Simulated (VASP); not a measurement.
Crystal: ZnCu2SnS4.

```xyz
8
Lattice="-2.7355 2.7355 5.4618 2.7355 -2.7355 5.4618 2.7355 2.7355 -5.4618" Properties=species:S:1:pos:R:3 pbc="T T T"
Zn    2.7355    0.0000    2.7309
Cu    0.0000    0.0000    0.0000
Cu    0.0000    2.7355    2.7309
Sn    0.0000    0.0000    5.4618
S     4.1920    1.3225    1.4133
S     1.3225    1.2790   -1.4133
S    -1.4565    1.4131    6.8751
S     1.4131    1.4565    4.0485
```

```yaml
Program: VASP 6.6.1
Task: relaxation of cell and atoms
Functional: PBEsol
Potentials_or_basis: VASP PAW PBE potentials, release 64 (Zn, Cu, Sn_d, S)
Cutoff: 600 eV
k_mesh: 6 × 6 × 6
Occupations: fermi-dirac, width 0.02 eV
Spin: no spin polarisation
```

At the start: pressure -3.4 GPa; volume 20.44 Å³/atom.

Q: Where does the relaxation end?

A: Over 11 steps the energy falls by 11.2 meV/atom and the volume is 19.45 Å³/atom (-4.8 %); space group I-4 (No. 82, to 0.1 Å) before and after.

The path:
```
step  energy change (eV)  largest force (eV/Å)  pressure (GPa)  volume (Å³)
   1              0.0000                0.0284           -3.42       163.48
   2             -0.0773                0.1489            1.32       153.39
   3             -0.0869                0.1136            0.01       155.77
   4             -0.0887                0.0587            0.02       155.68
   5             -0.0893                0.0140            0.03       155.58
   6             -0.0893                0.0101           -0.01       155.59
   7             -0.0893                0.0099            0.03       155.60
   8             -0.0894                0.0047           -0.03       155.68
   9             -0.0894                0.0027           -0.05       155.68
  10             -0.0894                0.0037            0.06       155.57
  11             -0.0894                0.0033            0.00       155.62
```

Final structure:
```
Zn Cu Sn S
1.0
    -2.68986    2.68986    5.37714
     2.68986   -2.68986    5.37714
     2.68986    2.68986   -5.37714
Zn Cu Sn S
1 2 1 4
Direct
  0.25000 0.75000 0.50000
  0.00000 0.00000 0.00000
  0.75000 0.25000 0.50000
  0.50000 0.50000 0.00000
  0.37059 0.89771 0.00866
  0.10229 0.11095 0.47288
  0.88905 0.36193 0.99134
  0.63807 0.62941 0.52712
```

Caveat: the PAW data sets were made with another functional, which shifts forces and pressure a little.

The PBEsol cell relaxation behind this (8 atoms in its input) took 65 min on one MPI rank of virtual AMD Turin. Launch command: `mpirun -np 1 vasp_std > vasp.out`. The host was shared with other jobs, which can slow a run.
